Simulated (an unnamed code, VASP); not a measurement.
# ScIn in VASP and in the unnamed code

```xyz
2
Lattice="3.1949 0.0000 0.0000 0.0000 3.1949 0.0000 0.0000 0.0000 4.3797" Properties=species:S:1:pos:R:3 pbc="T T T"
Sc    0.0000    0.0000    0.0000
In    1.5975    1.5975    2.1899
```

Alike in both runs: task single point; functional LDA; k mesh 8 × 8 × 6; no spin polarisation.

|  | VASP | unnamed code |
| --- | --- | --- |
| version | VASP 6.6.1 | unnamed code |
| potentials or method | VASP PAW LDA potentials, release 64 (Sc_sv, In_d), cutoff 500 eV | plane waves, PAW |
| occupations | methfessel-paxton of order 1, width 0.1 eV | cold, width 0.1 eV |
| valence electrons in the cell | 24 | 24 |

```tsv
	VASP	unnamed code	unnamed code less VASP
pressure (GPa)	-5.2	-5.3	-0.14
traceless stress, the component that is largest in VASP (GPa)	-1.35	-1.37	-0.027
```

LDA's correlation is that of Perdew and Zunger in VASP and of Perdew and Wang (1992) in the unnamed code. The unnamed code's warnings: stress scf threshold loose.
